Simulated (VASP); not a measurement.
# HoS4 (P6/mmm) in VASP: further runs

Runs on HoS4. Level: PBE. Tasks: single point, relaxation of cell and atoms.

Everything below comes from runs of VASP 6.6.1. Logs are shortened: lines on timing, memory, paths and dates and some standing lists are left out, and cuts for length are marked.

## (1) The cell of the first run

Symmetry: P6/mmm, No. 191, hexagonal system. The conventional cell has a = 4.830 Å, b = 4.830 Å, c = 5.718 Å, α = 90.00°, β = 90.00°, γ = 120.00°. Ho (site symmetry 6/mmm) has 8 S at 2.41 to 2.86 Å within 3.2 Å. Within 3.2 Å of S (site symmetry mmm) lie 4 S at 2.41 Å and 2 Ho at 2.41 Å. Within 3.8 Å of S (site symmetry 6/mmm) lie 2 Ho at 2.86 Å and 12 S at 3.74 Å.

The cell was generated, and may not be a known phase.

## (2) Single point, PBE

The input, INCAR:

```
SYSTEM = HoS4
PREC     = Accurate       ! precision mode
ENCUT    = 500            ! plane-wave cutoff, eV
EDIFF    = 1E-6           ! SCF threshold, eV
ISMEAR   = 0              ! smearing method
SIGMA    = 0.1            ! smearing width, eV
LREAL    = .FALSE.        ! projectors in reciprocal space
LASPH    = .TRUE.         ! aspherical terms in the spheres
NELM     = 200            ! most SCF steps
ALGO     = Normal         ! electronic algorithm
ISIF     = 2              ! what is computed and relaxed
LWAVE    = .FALSE.        ! write WAVECAR
LCHARG   = .TRUE.         ! write CHGCAR
GGA      = PE             ! functional
LELF     = .TRUE.         ! ELF
LVHAR    = .TRUE.       
NBANDS   = 24             ! bands
GGA_COMPAT= .FALSE.      
LMAXMIX  = 6              ! l up to which the mixer works
```

The input, KPOINTS:

```
regular mesh
0
G
  6 6 4
  0 0 0
```

The input, POSCAR:

```
HoS4
1.0
    4.8296487500      0.0000000000      0.0000000000
   -2.4148243800      4.1825985100      0.0000000000
    0.0000000000      0.0000000000      5.7181083600
Ho S
1 4
Direct
    0.0000000000      0.0000000000      0.5000000000
    0.5000000000      0.0000000000      0.5000000000
    0.0000000000      0.5000000000      0.5000000000
    0.5000000000      0.5000000000      0.5000000000
    0.0000000000      0.0000000000      0.0000000000
```

Potentials or basis: VASP PAW PBE potentials, release 64 (Ho_3, S), 4f in core.

Command:

```bash
> cat potpaw_PBE.64/Ho_3/POTCAR potpaw_PBE.64/S/POTCAR > POTCAR
> mpirun -np 1 vasp_std > vasp.out
```

OUTCAR:

```text
SYSTEM = HoS4
   PREC = Accurate
   ENCUT = 500
   EDIFF = 1E-6
   ISMEAR = 0
   LREAL = .FALSE.
   LASPH = .TRUE.
   NELM = 200
   ISIF = 2
   GGA = PE

 ion  position               nearest neighbor table
   1  0.000  0.000  0.500-   4 2.41   4 2.41   2 2.41   2 2.41   3 2.41   3 2.41   5 2.86   5 2.86

   2  0.500  0.000  0.500-   3 2.41   3 2.41   1 2.41   1 2.41   4 2.41   4 2.41
   3  0.000  0.500  0.500-   2 2.41   2 2.41   4 2.41   4 2.41   1 2.41   1 2.41
   4  0.500  0.500  0.500-   1 2.41   1 2.41   3 2.41   3 2.41   2 2.41   2 2.41
   5  0.000  0.000  0.000-   1 2.86   1 2.86

  LATTYP: Found a hexagonal cell.
 ALAT       =     4.8296487500
 C/A-ratio  =     1.1839594670

  Lattice vectors:

 A1 = (   4.8296487500,   0.0000000000,   0.0000000000)
 A2 = (  -2.4148243800,   4.1825985100,   0.0000000000)
 A3 = (   0.0000000000,   0.0000000000,   5.7181083600)

Analysis of symmetry for initial positions (statically):
=====================================================================
 Subroutine PRICEL returns:
 Original cell was already a primitive cell.

 Routine SETGRP: Setting up the symmetry group for a
 hexagonal supercell.

 Subroutine GETGRP returns: Found 24 space group operations
 (whereof 24 operations were pure point group operations)
 out of a pool of 24 trial point group operations.

The static configuration has the point symmetry D_6h.

Analysis of symmetry for dynamics (positions and initial velocities):
=====================================================================
 Subroutine PRICEL returns:
 Original cell was already a primitive cell.

 Routine SETGRP: Setting up the symmetry group for a
 hexagonal supercell.

 Subroutine GETGRP returns: Found 24 space group operations
 (whereof 24 operations were pure point group operations)
 out of a pool of 24 trial point group operations.

The dynamic configuration has the point symmetry D_6h.

 Subroutine INISYM returns: Found 24 space group operations
 (whereof 24 operations are pure point group operations),
 and found     1 'primitive' translations

----------------------------------------------------------------------------------------

                                     Primitive cell

  volume of cell :     115.5085

[... 88 lines left out ...]
   ENCUT  =  500.0 eV  36.75 Ry    6.06 a.u.   8.81  8.81 10.43*2*pi/ulx,y,z
   NELM   =    200;   NELMIN=  2; NELMDL= -5     # of ELM steps
   EDIFF  = 0.1E-05   stopping-criterion for ELM
   LREAL  =      F    real-space projection
   EDIFFG = 0.1E-04   stopping-criterion for IOM
   NSW    =      0    number of steps for IOM
   IBRION =     -1    ionic relax: 0-MD 1-quasi-New 2-CG
   NFREE  =      0    steps in history (QN), initial steepest desc. (CG)
   ISIF   =      2    stress and relaxation
   ISYM   =      2    0-nonsym 1-usesym 2-fastsym
   POTIM  = 0.5000    time-step for ionic-motion
   TEBEG  =    0.0;   TEEND  =   0.0 temperature during run
   PSTRESS=    0.0 pullay stress
   NELECT =      33.0000    total number of electrons
   NUPDOWN=      -1.0000    fix difference up-down
   EMIN   =  10.00;   EMAX   =-10.00  energy-range for DOS
   EFERMI =   0.00;   METHOD = LEGACY
   ISMEAR =     0;   SIGMA  =   0.10  broadening in eV -4-tet -1-fermi 0-gaus
   EFERMI_NEDOS =   21; number of points for ismear=-14 and -15
   IALGO  =     38    algorithm
   IMIX   =      4    mixing-type and parameters
     AMIX     =   0.40;   BMIX     =  1.00
     AMIX_MAG =   1.60;   BMIX_MAG =  1.00
  volume/ion in A,a.u.               =      23.10       155.90
  Fermi-wavevector in a.u.,A,eV,Ry     =   1.078222  2.037544 15.817620  1.162562
  Thomas-Fermi vector in A             =   2.214155
   LORBIT       =      0    0 simple, 1 ext, 2 COOP (PROOUT), +10 PAW based schemes
   GGA     = PE    functional components
   LHFCALC =     F    Hartree Fock is set to
   AEXX    =    0.0000 exact exchange contribution
   IVDW    =     0    specifies the selected vdW correction
   LEPSILON=     F    determine dielectric tensor
   LRPA    =     F    only Hartree local field effects (RPA)
 non-spin polarized calculation
 Gauss-broadening in eV      SIGMA  =   0.10
  energy-cutoff  :      500.00
  volume of cell :      115.51
 maximum number of plane-waves:      2967
 NGX is ok and might be reduce to    36
   NGX = 17   NGY = 17   NGZ = 21

 number of electron      33.0000001 magnetization

 Free energy of the ion-electron system (eV)
  ---------------------------------------------------
  ext. energy  EPLUGINS =         0.00000000
  ---------------------------------------------------
  free energy    TOTEN  =       -19.67405172 eV

  energy without entropy =      -19.61835365  energy(sigma->0) =      -19.64620268

 E-fermi :   2.5291     XC(G=0):  -8.9423

 val. band max:        2.5019390891   @ k =   0.3333   0.1667   0.5000
 cond. band min:       2.5364034511   @ k =   0.3333   0.3333   0.5000
 fundamental gap:      0.0344643620
 Fermi energy:         2.5291293218

 k-point     1 :       0.0000    0.0000    0.0000
  band No.  band energies     occupation
      1     -20.3148      2.00000
      2     -20.3148      2.00000
      3     -19.5773      2.00000
      4     -13.8599      2.00000
      5      -8.8448      2.00000
      6      -8.8448      2.00000
[... 556 lines left out ...]
     23       9.9945      0.00000
     24      10.7806      0.00000

------------------------ aborting loop because EDIFF is reached ----------------------------------------

  FORCE on cell =-STRESS in cart. coord.  units (eV):
  Direction    XX          YY          ZZ          XY          YZ          ZX
  --------------------------------------------------------------------------------------
  -------------------------------------------------------------------------------------
  Total       24.4315528     24.4315528     -3.6171217     -0.0000000     -0.0000000      0.0000000
  in kB      338.8812549    338.8812550    -50.1717900     -0.0000004     -0.0000000      0.0000000
  external PRESSURE =     209.1969066 kB  Pullay stress =       0.0000000 kB

 VOLUME and BASIS-vectors are now :
 -----------------------------------------------------------------------------
  energy-cutoff  :      500.00
  volume of cell :      115.51
      direct lattice vectors                 reciprocal lattice vectors
     4.829648750  0.000000000  0.000000000     0.207054395  0.119542911  0.000000000
    -2.414824380  4.182598510  0.000000000     0.000000000  0.239085821  0.000000000
     0.000000000  0.000000000  5.718108360     0.000000000  0.000000000  0.174883010

 POSITION                                       TOTAL-FORCE (eV/Angst)
 -----------------------------------------------------------------------------------
      0.00000      0.00000      2.85905        -0.000000      0.000000      0.000000
      2.41482      0.00000      2.85905         0.000000      0.000000      0.000000
     -1.20741      2.09130      2.85905         0.000000      0.000000      0.000000
      1.20741      2.09130      2.85905        -0.000000      0.000000      0.000000
      0.00000      0.00000      0.00000        -0.000000      0.000000      0.000000
 -----------------------------------------------------------------------------------
    total drift:                               -0.000000     -0.000000      0.000000

  FREE ENERGIE OF THE ION-ELECTRON SYSTEM (eV)
  ---------------------------------------------------
  free  energy   TOTEN  =       -19.6740517239 eV

  energy  without entropy=      -19.6183536455  energy(sigma->0) =      -19.64620268
```

OSZICAR:

```text
N       E                     dE             d eps       ncg     rms          rms(c)
DAV:   1     0.262042717664E+03    0.26204E+03   -0.12722E+04  1040   0.116E+03
DAV:   2     0.446361903298E+01   -0.25758E+03   -0.24263E+03  1656   0.357E+02
DAV:   3    -0.195333821920E+02   -0.23997E+02   -0.22999E+02  1664   0.951E+01
DAV:   4    -0.200797846782E+02   -0.54640E+00   -0.53441E+00  1296   0.133E+01
DAV:   5    -0.201172247983E+02   -0.37440E-01   -0.37415E-01  1824   0.430E+00    0.507E+01
DAV:   6    -0.199224129276E+02    0.19481E+00   -0.11661E+00  1560   0.434E+00    0.303E+01
DAV:   7    -0.210079021178E+02   -0.10855E+01   -0.43100E+00  1544   0.742E+00    0.527E+00
DAV:   8    -0.196872269271E+02    0.13207E+01   -0.15829E+00  1408   0.554E+00    0.143E+00
DAV:   9    -0.197234462278E+02   -0.36219E-01   -0.61067E-01  1432   0.227E+00    0.157E+00
DAV:  10    -0.196737929545E+02    0.49653E-01   -0.54100E-02  1432   0.118E+00    0.324E-01
DAV:  11    -0.196739831428E+02   -0.19019E-03   -0.38683E-03  1240   0.301E-01    0.150E-01
DAV:  12    -0.196740023011E+02   -0.19158E-04   -0.56068E-04  1776   0.121E-01    0.644E-02
DAV:  13    -0.196740292348E+02   -0.26934E-04   -0.66614E-05  1360   0.394E-02    0.244E-02
DAV:  14    -0.196740524207E+02   -0.23186E-04   -0.18082E-05  1272   0.218E-02    0.202E-02
DAV:  15    -0.196740539495E+02   -0.15288E-05   -0.12767E-05  1360   0.151E-02    0.155E-02
DAV:  16    -0.196740517201E+02    0.22294E-05   -0.30503E-06  1088   0.807E-03    0.451E-03
DAV:  17    -0.196740517239E+02   -0.37976E-08   -0.28928E-07   904   0.635E-03
   1 F= -.19674052E+02 E0= -.19646203E+02  d E =-.556981E-01
```

stdout:

```text
POSCAR found type information on POSCAR HoS
 POSCAR found :  2 types and       5 ions
 scaLAPACK will be used
 LDA part: xc-table for (Slater+PW92), standard interpolation
 POSCAR, INCAR and KPOINTS ok, starting setup
 FFT: planning ... GRIDC
 FFT: planning ... GRID_SOFT
 FFT: planning ... GRID
 WAVECAR not read
 entering main loop
```

Run time: 74 s. Hardware: 1 thread of Intel Xeon Platinum 8488C (Sapphire Rapids), shared host; peak memory 0.24 GiB.

What came out:

```yaml
Free_energy: -19.6741 eV
Pressure: 20.9 GPa
Band_gap_on_the_k_mesh: zero (an odd number of electrons rules out a gap without spin polarisation)
```

Levels at points of the mesh, in eV from the Fermi level:
| k point | band 14 | band 15 | band 16 | band 17 | band 18 | band 19 | band 20 | band 21 |
| --- | --- | --- | --- | --- | --- | --- | --- | --- |
| (0.00, 0.00, 0.00) | -0.35 | -0.03 | -0.03 | 2.27 | 2.29 | 2.29 | 3.88 | 4.55 |
| (0.50, 0.00, 0.00) | -1.22 | -1.22 | -0.70 | -0.43 | -0.12 | 4.00 | 4.60 | 4.69 |
| (0.00, 0.00, 0.50) | -0.53 | -0.45 | -0.45 | 2.27 | 3.44 | 3.44 | 4.31 | 5.17 |
| (0.50, 0.00, 0.50) | -1.83 | -1.74 | -1.15 | -0.07 | 0.45 | 4.00 | 5.18 | 5.47 |

Caveat: the stress differs along the axes, from -5 to 34 GPa; spin-orbit coupling is left out, which moves the levels of the heavy elements; the 4f electrons are frozen in the core, so they carry no moment and show no levels; the run has no spin polarisation. Spin polarisation is off, so any magnetic state and its effect on volume and gap are missing.

## (3) Single point, PBE

This run uses another cell than the first one, of 27.05 Å³/atom.

The input, INCAR:

```
  ALGO = Normal
  EDIFF = 1E-6
  ENCUT = 500
  GGA = PE
  GGA_COMPAT = False
  ISIF = 2
  ISMEAR = 0
  LASPH = True
  LCHARG = False
  LMAXMIX = 6
  LREAL = False
  LWAVE = False
  NBANDS = 24
  NELM = 200
  PREC = Accurate
  SIGMA = 0.1
```

The input, KPOINTS:

```
k-points
0
Gamma
  6 6 4
```

Changes to POSCAR since step 2:

```diff
@@ -2,5 +2,5 @@
 1.0
-    4.8296487500      0.0000000000      0.0000000000
-   -2.4148243800      4.1825985100      0.0000000000
-    0.0000000000      0.0000000000      5.7181083600
+    5.4246932527      0.0000000032      0.0000000000
+   -2.7123466291      4.6979221629      0.0000000000
+    0.0000000000      0.0000000000      5.3068444464
 Ho S
```

Potentials or basis: VASP PAW PBE potentials, release 64 (Ho_3, S), 4f in core.

Command:

```bash
> cat potpaw_PBE.64/Ho_3/POTCAR potpaw_PBE.64/S/POTCAR > POTCAR
> mpirun -np 1 vasp_std > vasp.out
```

It took 1.8 min on 1 thread of Intel Xeon Platinum 8488C (Sapphire Rapids), shared host; peak memory 0.26 GiB.

Results (log left out):

```
Free energy            : -22.3851 eV
Pressure               : 0.1 GPa
Band gap on the k mesh : zero (an odd number of electrons rules out a gap without spin polarisation)
```

Stress tensor (GPa, compression positive):
```
0.13 0.00 0.00
0.00 0.13 0.00
0.00 0.00 0.01
```

Levels at points of the mesh, in eV from the Fermi level:
```csv
k point,band 13,band 14,band 15,band 16,band 17,band 18,band 19,band 20
"(0.00, 0.00, 0.00)",-0.24,-0.24,-0.18,-0.18,1.19,2.86,2.86,3.16
"(0.50, 0.00, 0.00)",-1.66,-1.38,-0.60,-0.56,-0.32,-0.16,2.46,3.96
"(0.00, 0.00, 0.50)",-0.88,-0.88,-0.36,-0.36,1.19,3.14,3.14,4.16
"(0.50, 0.00, 0.50)",-1.61,-1.54,-1.48,-1.38,0.16,0.40,2.46,4.74
```

Caveat: spin-orbit coupling is left out, which moves the levels of the heavy elements; the 4f electrons are frozen in the core, so they carry no moment and show no levels; the run has no spin polarisation.

## (4) Relaxation of cell and atoms, PBE

The input, INCAR:

```
SYSTEM = HoS4
PREC = Accurate
ENCUT = 500
EDIFF = 1E-7
ISMEAR = 0
SIGMA = 0.1
LREAL = .FALSE.
LASPH = .TRUE.
NELM = 200
ALGO = Normal
ISIF = 3
LWAVE = .FALSE.
LCHARG = .FALSE.
GGA = PE
IBRION = 2
NSW = 90
EDIFFG = -0.04
GGA_COMPAT = .FALSE.
NELMIN = 4
LMAXMIX = 6
```

The input, KPOINTS:

```
Automatic mesh
0
G
  6 6 4
  0 0 0
```

Changes to POSCAR since step 3:

```diff
@@ -2,5 +2,5 @@
 1.0
-    5.4246932527      0.0000000032      0.0000000000
-   -2.7123466291      4.6979221629      0.0000000000
-    0.0000000000      0.0000000000      5.3068444464
+    4.8296487500      0.0000000000      0.0000000000
+   -2.4148243800      4.1825985100      0.0000000000
+    0.0000000000      0.0000000000      5.7181083600
 Ho S
```

Command:

```bash
> cat potpaw_PBE.64/Ho_3/POTCAR potpaw_PBE.64/S/POTCAR > POTCAR
> mpirun -np 1 vasp_std > vasp.out
```

Wall time 5.1 min (1 thread of Intel Xeon Platinum 8488C (Sapphire Rapids), shared host); peak memory 0.26 GiB.

It converged, with:

```yaml
Free_energy: -22.3790 eV
Relaxed_volume: 27.17 Å³/atom
Relaxed_cell: a = 5.430 Å, b = 5.430 Å, c = 5.318 Å, α = 90.00°, β = 90.00°, γ = 120.00°
Space_group_after_relaxing_to_0.1_Å: P6/mmm (No. 191)
Energy_gained_by_relaxing: 541.0 meV/atom
Ionic_steps: 6
Pressure_after_relaxing: -0.1 GPa
Band_gap_on_the_k_mesh: zero (an odd number of electrons rules out a gap without spin polarisation)
```

Stress tensor (GPa, compression positive):
```
-0.06  0.00  0.00
 0.00 -0.06  0.00
 0.00  0.00 -0.22
```

Step by step:
| step | energy change (eV) | largest force (eV/Å) | pressure (GPa) | volume (Å³) |
| --- | --- | --- | --- | --- |
| 1 | 0.0000 | 0.0000 | 20.92 | 115.51 |
| 2 | -1.5821 | 0.0000 | -7.36 | 170.21 |
| 3 | -2.5837 | 0.0000 | -1.90 | 143.83 |
| 4 | -2.5839 | 0.0000 | -1.67 | 143.24 |
| 5 | -2.6880 | 0.0000 | -0.73 | 138.26 |
| 6 | -2.7049 | 0.0000 | -0.11 | 135.83 |

Final structure:
```xyz
5
Lattice="5.4305 0.0000 0.0000 -2.7152 4.7029 0.0000 0.0000 0.0000 5.3185" Properties=species:S:1:pos:R:3 pbc="T T T"
Ho    0.0000    0.0000    2.6592
S     2.7152    0.0000    2.6592
S    -1.3576    2.3515    2.6592
S     1.3576    2.3515    2.6592
S     0.0000    0.0000    0.0000
```

Levels at points of the mesh, in eV from the Fermi level:
```csv
k point,band 13,band 14,band 15,band 16,band 17,band 18,band 19,band 20
"(0.00, 0.00, 0.00)",-0.24,-0.24,-0.17,-0.17,1.18,2.86,2.86,3.14
"(0.50, 0.00, 0.00)",-1.66,-1.38,-0.60,-0.56,-0.33,-0.16,2.44,3.95
"(0.00, 0.00, 0.50)",-0.87,-0.87,-0.36,-0.36,1.18,3.13,3.13,4.15
"(0.50, 0.00, 0.50)",-1.61,-1.53,-1.47,-1.37,0.16,0.40,2.45,4.73
```

Caveat: the volume moved by over 15 % at a fixed basis, so the end points are rough; spin-orbit coupling is left out, which moves the levels of the heavy elements; the 4f electrons are frozen in the core, so they carry no moment and show no levels; the run has no spin polarisation.

(Continued in part 2 of 2.)

The gap in the log of VASP goes by the Fermi energy; the results here count the filled bands.